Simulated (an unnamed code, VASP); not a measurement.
## One calculation of Zr17N8O15, two programs

```xyz
40
Lattice="0.0000 6.2025 0.0000 -5.3716 -3.1013 0.0000 0.0000 0.0000 24.9047" Properties=species:S:1:pos:R:3 pbc="T T T"
O    -1.8382    3.0929    6.2521
O    -3.5499   -0.0371    6.2521
O     0.0166    0.0455    6.2521
O    -0.0246    2.1179    7.7728
O    -1.7346    5.1650    7.7728
O    -3.6123    2.0210    7.7728
O     0.0000    4.1350    9.2428
O    -1.7905    1.0338    9.1663
O    -3.5810   -2.0675    9.0990
O    -3.5321   -0.0716   10.6376
O     0.0375    0.0782   10.6376
O    -1.8770    3.0947   10.6376
O    -3.6844    1.9285   12.1602
O    -0.0687    2.2266   12.1602
O    -1.6185   -1.0538   12.1602
Zr   -1.7905    1.0338    7.0418
Zr   -3.5810   -2.0675    6.9868
Zr    0.0000    4.1350    7.0814
Zr    0.0130    2.0679    9.9068
Zr   -1.7966   -1.0452    9.9068
Zr   -3.5879    2.0785    9.9068
Zr   -3.3882   -0.0985   12.8368
Zr   -0.0111    0.2162   12.8368
Zr   -1.9722    2.9835   12.8368
Zr   -0.8756    2.5745   15.7762
Zr   -3.5823    1.0557   15.7762
Zr   -0.9136    5.6736   15.7762
Zr   -3.5810    4.1350   15.7607
Zr   -1.7856    4.1347   18.3935
Zr   -4.4791    2.5803   18.3935
Zr   -1.7905    1.0338   18.4190
Zr   -4.4784   -0.5124   18.3935
N    -1.7905    1.0338   14.1629
N    -4.4366   -0.4931   14.5616
N    -1.7898    4.0888   14.5616
N    -4.5167    2.6069   14.5616
N    -2.6836    2.5920   17.0952
N    -5.3716    1.0338   17.0800
N    -2.6935   -0.5188   17.0952
N    -5.3660   -2.0732   17.0952
```

Alike in both runs: functional PBEsol; k mesh 4 × 4 × 1; occupations methfessel-paxton of order 1, width 0.1 eV; no spin polarisation.

The unnamed code relaxed the structure, and its values are those at the end. VASP's run is a single point on that final structure, the one shown.

|  | VASP | unnamed code |
| --- | --- | --- |
| version | VASP 6.6.1 | unnamed code |
| potentials or method | VASP PAW PBE potentials, release 64 (O, Zr_sv, N), cutoff 520 eV | scalar-relativistic, plane waves, PAW |
| valence electrons in the cell | 334 | 334 |

|  | VASP | unnamed code | unnamed code less VASP |
| --- | --- | --- | --- |
| gap on the k mesh at the Fermi level (eV) | none | none | - |
| rms of the force components (eV/Å) | 0.022 | 0.020 | -0.0026 |

VASP's potentials were made for PBE, not for PBEsol, and the unnamed code warns of the same on its side. A gap of «none» marks a metal or a gap that the smearing closes. The unnamed code's warnings: structure snapped to symmetry, vacuum below fermi, vacuum density over bound.

Run times:

- unnamed code: 40 s of wall time on 1 NVIDIA H100 GPU, with 4 threads of an AMD EPYC 7R13 (Zen 3).

Each time is that of a single run on a host shared with other jobs, which can slow it. The unnamed code's time covers its whole relaxation, of 14 steps. The unnamed code was a development build.
